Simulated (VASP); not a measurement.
GaN: single point with LDA

The system is GaN.

```
Ga N
1.0
     0.00000    2.13524    2.07118
     2.13524    0.00000    2.07118
     2.13524    2.13524    0.00000
Ga N
1 1
Direct
  0.00000 0.00000 0.00000
  0.50000 0.50000 0.50000
```

This cell differs from its parent crystal: strain +0.000 along x and y, -0.030 along z.

```
Program             : VASP 6.6.1
Task                : single point
Functional          : LDA
Potentials or basis : VASP PAW LDA potentials, release 64 (Ga_d, N_h)
Cutoff              : 1330 eV
k mesh              : 14 × 14 × 14
Occupations         : gaussian, width 0.03 eV
Spin                : no spin polarisation
```

```yaml
Pressure: -6.2 GPa
Band_gap_on_the_k_mesh: 0.20 eV (least direct gap 2.74 eV)
```

Stress tensor (GPa, compression positive):
```
-7.96  0.00  0.00
 0.00 -7.96  0.00
 0.00  0.00 -2.62
```

Levels at points of the mesh, in eV from the valence-band top:
```csv
k point,band 5,band 6,band 7,band 8,band 9,band 10,band 11,band 12,band 13,band 14
"(0.00, 0.00, 0.00)",-14.03,-13.99,-0.74,-0.44,-0.44,2.30,14.57,14.57,14.81,15.09
"(0.50, 0.00, 0.00)",-13.89,-13.87,-8.36,-0.26,-0.12,4.63,8.58,9.22,9.23,16.21
"(0.50, 0.50, 0.00)",-13.82,-10.66,-7.14,-3.21,-3.21,0.20,7.51,12.01,14.04,14.04
"(0.50, 0.00, 0.50)",-13.81,-10.98,-7.21,-3.24,-2.81,0.52,7.88,11.62,13.90,14.82
```

Wall time 100 s on 1 thread of Intel(R) Xeon(R) Platinum 8488C (Sapphire Rapids) (shared host), peak memory 0.4 GiB.

Caveat: the cell differs from its parent crystal (strain +0.000 along x and y, -0.030 along z); the stress differs along the axes, from -8 to -3 GPa; semilocal functionals underestimate gaps, and a narrow one can read as zero. A k mesh can miss the band edges.
